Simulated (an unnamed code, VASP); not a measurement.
## Two plane-wave programs on AlN

INCAR

```
ALGO = Normal
EDIFF = 1E-7
EDIFFG = -0.01
ENCUT = 520
IBRION = 2
ISIF = 2
ISMEAR = 0
LASPH = T
LCHARG = F
LREAL = F
LWAVE = F
NELM = 80
NSW = 50
PREC = Accurate
SIGMA = 0.05
```

KPOINTS

```
k-points
0
Gamma
  9 9 6
```

POSCAR

```
AlN
1.0
    3.0268000000      0.0000000000      0.0000000000
   -1.5134000000      2.6212856922      0.0000000000
    0.0000000000      0.0000000000      4.9435842660
Al N
2 2
Direct
    0.3333333333      0.6666666667      0.0015210172
    0.6666666667      0.3333333333      0.5015210172
    0.3333333333      0.6666666667      0.3834789828
    0.6666666667      0.3333333333      0.8834789828
```

Input for the unnamed code:

```yaml
crystal:
  lattice:
    - [3.0268, 0.0, 0.0]
    - [-1.5134, 2.6212856922, 0.0]
    - [0.0, 0.0, 4.943584266]
  atoms:
    - { symbol: Al, position: [0.3333333333, 0.6666666667, 0.0015210172] }
    - { symbol: Al, position: [0.6666666667, 0.3333333333, 0.5015210172] }
    - { symbol: "N", position: [0.3333333333, 0.6666666667, 0.3834789828] }
    - { symbol: "N", position: [0.6666666667, 0.3333333333, 0.8834789828] }
basis:
  ecutwfc: 520.0
kpoints:
  mp_grid: { grid: [9, 9, 6] }
hamiltonian:
  xc: lda
  pseudopotentials: { kind: paw, paw: { folder: soft_1 } }
scf:
  occupations: { method: gaussian, width: 0.05 }
output:
  forces: true
  stress: true
  eigenvalues: true
  write_density: true
  write_potential: true
  elf: true
  volumetric_format: npy
relax:
  adjacent_minimum: "off"
  f_tol: 0.01
  max_steps: 30
```

Alike in both runs: task relaxation of the atoms; functional LDA; k mesh 9 × 9 × 6; occupations gaussian, width 0.05 eV; no spin polarisation.

|  | VASP | unnamed code |
| --- | --- | --- |
| version | VASP 6.6.1 | unnamed code |
| potentials or method | VASP PAW LDA potentials, release 64 (Al, N), cutoff 520 eV | scalar-relativistic, plane waves, PAW |
| valence electrons in the cell | 16 | 16 |

The unnamed code gave:

```
gap on the k mesh at the Fermi level, each at its own relaxed structure (eV) : 4.89
```

Q: What did VASP give for the same quantities?

A: gap on the k mesh at the Fermi level, each at its own relaxed structure (eV): 4.90.

LDA's correlation is that of Perdew and Zunger in VASP and of Perdew and Wang (1992) in the unnamed code. The unnamed code's warnings: stress scf threshold loose.

Time and hardware:

- unnamed code: 9.8 s of wall time on 1 thread of an Intel Xeon Platinum 8259CL (Skylake/Cascade Lake), started by `dft run input.yaml --threads 1 --pin off --max-ram 2048MiB --backend cpu --events-out ev --progress --plain --runs-dir out`.

Each time is that of a single run on a shared host, so it is rough. The unnamed code's time covers its whole relaxation, of 4 steps. The unnamed code was a development build.
